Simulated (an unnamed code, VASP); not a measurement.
# Li: VASP beside the unnamed code

File INCAR:

```
SYSTEM = Li
  ALGO = Normal
  EDIFF = 1E-8
  ENCUT = 520
  GGA = PE
  ISIF = 2
  ISMEAR = -1
  LASPH = .TRUE.
  LCHARG = .FALSE.
  LEFG = .TRUE.
  LREAL = .FALSE.
  LWAVE = .FALSE.
  NBANDS = 12
  NELM = 100
  PREC = Accurate
  SIGMA = 0.05
```

The input KPOINTS:

```
k-points
0
G
  12 12 12
  0 0 0
```

POSCAR

```
Li
1.0
    1.6353337756      0.9865689849      7.6127567996
   -1.4656641558      0.9555590055      7.5817468203
    0.0579793801     -1.7144789905      7.5703963801
Li
3
Direct
    0.0000000000      0.0000000000      0.0000000000
    0.2220000000      0.2220000000      0.2220000000
    0.7780000000      0.7780000000      0.7780000000
```

Input for the unnamed code:

```yaml
crystal:
  lattice:
    - [1.6353337756, 0.9865689849, 7.6127567996]
    - [-1.4656641558, 0.9555590055, 7.5817468203]
    - [0.0579793801, -1.7144789905, 7.5703963801]
  atoms:
    - { symbol: Li, position: [0.0, 0.0, 0.0] }
    - { symbol: Li, position: [0.222, 0.222, 0.222] }
    - { symbol: Li, position: [0.778, 0.778, 0.778] }
kpoints:
  mp_grid: { grid: [12, 12, 12] }
scf:
  occupations: { method: fermi_dirac, width: 0.05 }
hamiltonian:
  xc: pbe
  pseudopotentials: { kind: all_electron, datasets: crystal }
output:
  forces: true
  stress: true
  eigenvalues: true
  efg: { contact_densities: true }
```

Change from the starting cell: equal xy, yz and zx shear strains of +2 %, crystal datasets.

Alike in both runs: task electric field gradients; functional PBE; k mesh 12 × 12 × 12; occupations fermi-dirac, width 0.05 eV; no spin polarisation.

```csv
,VASP,unnamed code
version,VASP 6.6.1,unnamed code
potentials or method,"VASP PAW PBE potentials, release 64 (Li_sv), cutoff 520 eV","all-electron PAW with datasets made for the crystal, scalar-relativistic"
```

|  | VASP | unnamed code | unnamed code less VASP |
| --- | --- | --- | --- |
| rms of the force components (eV/Å) | 0.005 | 0.005 | -0.0002 |
| size of Vzz on the site where it differs most (V/Å²) | 0.1 | 0.1 | -0.03 |

Atom by atom the forces differ by 0.000 eV/Å (rms over components). The unnamed code ran all-electron here, and VASP with PAW potentials. The unnamed code's warnings: printed levels off.

Noted on VASP's run: the cutoff is under 1.25 times that of the potentials, so the pressure is a little rough.

Cost of the runs:

- unnamed code: 12 s of wall time on 1 thread of an Intel Xeon 6975P-C (Granite Rapids), started by `dft run input.yaml --threads 1 --pin off --max-ram 6144MiB --backend cpu --events-out ev --progress --plain --runs-dir out`.

Each time is that of a single run on a shared host, so it is rough. A time includes anything else that the run computed. The unnamed code was a development build. These times show the scale of the cost.
